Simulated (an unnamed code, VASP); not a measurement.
One calculation of F, two programs

```
CELL_PARAMETERS angstrom
3.32771 -2.21742 0.00000
3.32771 2.21742 0.00000
0.00000 0.00000 6.37573
ATOMIC_POSITIONS crystal
F 0.91254 0.08746 0.09601
F 0.58746 0.41254 0.59601
F 0.41254 0.58746 0.40399
F 0.08746 0.91254 0.90399
```

Change from the starting cell: strain -0.0600 x Voigt [1, -1, 0, 0, 0, 0], atoms carried along.

Alike in both runs: task single point; functional PBEsol; k mesh 6 × 6 × 4; occupations gaussian, width 0.05 eV; no spin polarisation.

|  | VASP | unnamed code |
| --- | --- | --- |
| version | VASP 6.6.1 | unnamed code |
| potentials or method | VASP PAW PBE potentials, release 64 (F) | scalar-relativistic, plane waves, PAW |
| plane-wave cutoff (eV) | 520 | 420 |
| valence electrons in the cell | 28 | 28 |

The unnamed code gave:

```
gap on the k mesh at the Fermi level (eV)                     : 2.85
least direct gap on the mesh (eV)                             : 2.86
pressure (GPa)                                                : -2.7
traceless stress, the component that is largest in VASP (GPa) : -2.87
rms of the force components (eV/Å)                            : 0.897
```

Question: What did VASP give for the same quantities?

Answer: gap on the k mesh at the Fermi level (eV): 2.79; least direct gap on the mesh (eV): 2.80; pressure (GPa): -2.5; traceless stress, the component that is largest in VASP (GPa): -2.20; rms of the force components (eV/Å): 0.701.

VASP's potentials were made for PBE, not for PBEsol. Atom by atom the forces differ by 0.196 eV/Å (rms over components).
